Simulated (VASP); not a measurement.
System: HfO2, a slab with vacuum.

```
CELL_PARAMETERS angstrom
3.23213 -0.03232 0.00000
-1.64406 2.81527 0.00000
0.00000 0.00000 29.27600
ATOMIC_POSITIONS crystal
Hf 0.00000 0.00000 0.30742
O 0.33165 0.66656 0.34020
O 0.66835 0.33344 0.27464
```

This cell differs from its parent crystal: shear xy strain -2.0%.

Base run:

```yaml
Program: VASP 6.6.1
Functional: PBE
Potentials_or_basis: VASP PAW PBE potentials, release 64 (Hf_pv, O)
Cutoff: 520 eV
k_mesh: 12 × 12 × 1
Occupations: fermi-dirac, width 0.02 eV
Spin: no spin polarisation
```

Its results: band gap on the k mesh 4.92 eV (least direct gap 5.14 eV); largest force 0.139 eV/Å.

Task: The run is repeated on the same cell with these changes: functional from PBE to r2SCAN; occupations from fermi-dirac, width 0.02 eV to gaussian, width 0.01 eV. What comes out?

Result: Band gap on the k mesh 5.46 eV (least direct gap 5.70 eV); largest force 0.215 eV/Å.

Caveats: spin-orbit coupling is left out, which moves the levels of the heavy elements; the PAW data sets were made with another functional, which shifts forces and pressure a little (at least some runs).

A k mesh can miss the band edges.

Wall times with 3 atoms in the input: PBE single point, 14 min; r2SCAN single point, 53 min. They ran on one MPI rank of Intel Xeon 8259CL. Launch command: `mpirun -np 1 vasp_std > vasp.out`. The times give a sense of scale, and aren't a controlled comparison. The hosts were shared with other jobs.
